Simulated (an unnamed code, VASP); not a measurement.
# One calculation of Ca7AgF16, two programs

```
CELL_PARAMETERS angstrom
0.00000 5.46200 5.46200
5.46200 0.00000 5.46200
5.46200 5.46200 0.00000
ATOMIC_POSITIONS crystal
Ag 0.00000 0.00000 0.00000
Ca 0.00000 0.00000 0.50000
Ca 0.00000 0.50000 0.00000
Ca 0.00000 0.50000 0.50000
Ca 0.50000 0.00000 0.00000
Ca 0.50000 0.00000 0.50000
Ca 0.50000 0.50000 0.00000
Ca 0.50000 0.50000 0.50000
F 0.12607 0.12607 0.12607
F 0.12607 0.12607 0.62178
F 0.12607 0.62178 0.12607
F 0.12439 0.62520 0.62520
F 0.62178 0.12607 0.12607
F 0.62520 0.12439 0.62520
F 0.62520 0.62520 0.12439
F 0.62520 0.62520 0.62520
F 0.37480 0.37480 0.37480
F 0.37480 0.37480 0.87561
F 0.37480 0.87561 0.37480
F 0.37822 0.87393 0.87393
F 0.87561 0.37480 0.37480
F 0.87393 0.37822 0.87393
F 0.87393 0.87393 0.37822
F 0.87393 0.87393 0.87393
```

Alike in both runs: task electric field gradients; functional r2SCAN; k mesh 3 × 3 × 3; occupations fermi-dirac, width 0.01 eV; collinear spin.

```csv
,VASP,unnamed code
version,VASP 6.6.1,unnamed code
potentials or method,"VASP PAW PBE potentials, release 64 (Ag, Ca_sv, F)","plane-wave PAW, scalar-relativistic"
plane-wave cutoff (eV),580,500
valence electrons in the cell,193,201
```

VASP gave:

| Quantity | Value |
| --- | --- |
| pressure (GPa) | -0.8 |
| rms of the force components (eV/Å) | 0.042 |
| net moment per atom (μB) | 0.04 |
| size of the moment on the site where the two differ most (μB) | 0.57 |
| size of Vzz on the site where it differs most (V/Å²) | 41.7 |

Estimate the unnamed code's values.

pressure (GPa): -1.2; rms of the force components (eV/Å): 0.034; net moment per atom (μB): 0.04; size of the moment on the site where the two differ most (μB): 0.56; size of Vzz on the site where it differs most (V/Å²): 40.1.

VASP's potentials were made for PBE, not for r2SCAN. Site moments also hang on the region over which each program counts them. Atom by atom the forces differ by 0.008 eV/Å (rms over components). The functional is the same, so the differences come from potentials, cutoffs and numerics. VASP's potentials hold 193 valence electrons a cell and the unnamed code's 201, so a difference there can come from the potentials and not from the codes. The unnamed code's warnings: stability check not made.

Time and hardware:

- unnamed code: 146 s of wall time on 1 thread of an Arm Neoverse V1, started by `dft run input.yaml --threads 1 --pin off --max-ram 3072MiB --backend cpu --events-out ev --progress --plain --runs-dir out`.

Each time is that of a single run on a shared host, so it is rough. A time includes anything else that the run computed. The unnamed code was a development build.
